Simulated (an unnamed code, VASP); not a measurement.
Cu: VASP beside the unnamed code

Contents of INCAR:

```
PREC = Accurate
ENCUT = 520
EDIFF = 1E-6
ISMEAR = 0
SIGMA = 0.15
LREAL = False
LASPH = True
NELM = 60
ALGO = Fast
ISIF = 2
LWAVE = False
LCHARG = False
GGA = PE
NBANDS = 54
```

The input KPOINTS:

```
Automatic mesh
0
Gamma
  12 12 12
```

File POSCAR:

```
Cu
1.0
   -3.6150000000      3.6150000000      0.0000000000
   -3.6150000000      0.0000000000      3.6150000000
    0.0000000000      3.6150000000      3.6150000000
Cu
8
Direct
    0.0497925311      0.0497925311     -0.0497925311
    0.5000000000      0.0000000000      0.0000000000
    0.0000000000      0.5000000000      0.0000000000
    0.0000000000      0.0000000000      0.5000000000
    0.5000000000      0.5000000000      0.0000000000
    0.5000000000      0.0000000000      0.5000000000
    0.0000000000      0.5000000000      0.5000000000
    0.5000000000      0.5000000000      0.5000000000
```

Input for the unnamed code:

```yaml
crystal:
  lattice:
    - [-3.615, 3.615, 0.0]
    - [-3.615, 0.0, 3.615]
    - [0.0, 3.615, 3.615]
  atoms:
    - { symbol: Cu, position: [0.0497925311, 0.0497925311, -0.0497925311] }
    - { symbol: Cu, position: [0.5, 0.0, 0.0] }
    - { symbol: Cu, position: [0.0, 0.5, 0.0] }
    - { symbol: Cu, position: [0.0, 0.0, 0.5] }
    - { symbol: Cu, position: [0.5, 0.5, 0.0] }
    - { symbol: Cu, position: [0.5, 0.0, 0.5] }
    - { symbol: Cu, position: [0.0, 0.5, 0.5] }
    - { symbol: Cu, position: [0.5, 0.5, 0.5] }
basis:
  ecutwfc: 420
kpoints:
  mp_grid: { grid: [12, 12, 12] }
hamiltonian:
  xc: pbe
scf:
  occupations: { method: gaussian, width: 0.15 }
output:
  forces: true
  stress: true
  eigenvalues: true
```

Alike in both runs: task single point; functional PBE; k mesh 12 × 12 × 12; occupations gaussian, width 0.15 eV; no spin polarisation.

|  | VASP | unnamed code |
| --- | --- | --- |
| version | VASP 6.6.1 | unnamed code |
| potentials or method | VASP PAW PBE potentials, release 64 (Cu) | scalar-relativistic, plane waves, PAW |
| plane-wave cutoff (eV) | 520 | 420 |
| valence electrons in the cell | 88 | 152 |

```tsv
	VASP	unnamed code	unnamed code less VASP
gap on the k mesh at the Fermi level (eV)	none	none	-
pressure (GPa)	5.1	4.6	-0.52
traceless stress, the component that is largest in VASP (GPa)	-0.30	-0.30	-0.005
rms of the force components (eV/Å)	0.719	0.716	-0.0029
```

Atom by atom the forces differ by 0.003 eV/Å (rms over components). A gap of «none» marks a metal or a gap that the smearing closes. VASP's potentials hold 88 valence electrons a cell and the unnamed code's 152, so a difference there can come from the potentials and not from the codes.

Run times:

|  | VASP | unnamed code |
| --- | --- | --- |
| wall time | not given | 48 s |
| run on | 1 core | 2 threads |
| processor | AMD EPYC 9R45 (Zen 5) | Intel Xeon Platinum 8375C (Ice Lake) |
| launch command | `mpirun -np 1 vasp_std > vasp.out` | `dft run input.yaml --threads 2 --pin off --max-ram 5120MiB --backend cpu --events-out ev --progress --plain --runs-dir out` |

Each time is that of a single run on a shared host, so it is rough. A run may also have computed things that aren't shown. The unnamed code was a development build.
